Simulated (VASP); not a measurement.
Ca3Y:

```
Y Ca
1.0
     0.00000    4.29500    4.29500
     4.29500    0.00000    4.29500
     4.29500    4.29500    0.00000
Y Ca
1 3
Direct
  0.00000 0.00000 0.00000
  0.50000 0.50000 0.50000
  0.25000 0.25000 0.25000
  0.75000 0.75000 0.75000
```

- Program: VASP 6.6.1
- Task: relaxation of cell and atoms
- Functional: PBEsol
- Potentials or basis: VASP PAW PBE potentials, release 64 (Y_sv, Ca_sv)
- Cutoff: 500 eV
- k mesh: 5 × 5 × 5
- Occupations: fermi-dirac, width 0.1 eV
- Spin: no spin polarisation

At the start: pressure -1.4 GPa; volume 39.61 Å³/atom.

Task: How do energy, volume and symmetry change on relaxing?

Result: Over 3 steps the energy falls by 13.1 meV/atom and the volume is 36.86 Å³/atom (-7.0 %); space group Fm-3m (No. 225, to 0.1 Å) before and after.

The path:
| step | energy change (eV) | largest force (eV/Å) | pressure (GPa) | volume (Å³) |
| --- | --- | --- | --- | --- |
| 1 | 0.0000 | 0.0000 | -1.43 | 158.46 |
| 2 | -0.0480 | 0.0000 | -0.46 | 150.47 |
| 3 | -0.0525 | 0.0000 | -0.02 | 147.43 |

Final structure:
```
Y Ca
1.0
     0.00000    4.19297    4.19297
     4.19297    0.00000    4.19297
     4.19297    4.19297    0.00000
Y Ca
1 3
Direct
  0.00000 0.00000 0.00000
  0.50000 0.50000 0.50000
  0.25000 0.25000 0.25000
  0.75000 0.75000 0.75000
```

Caveat: the PAW data sets were made with another functional, which shifts forces and pressure a little.

Run time: the PBEsol cell relaxation behind this (4 atoms in its input) took 7.7 min of wall time on one MPI rank of Intel Xeon Platinum 8488C (Sapphire Rapids). The command was `mpirun -np 1 vasp_std > vasp.out`. The host was shared with other jobs.
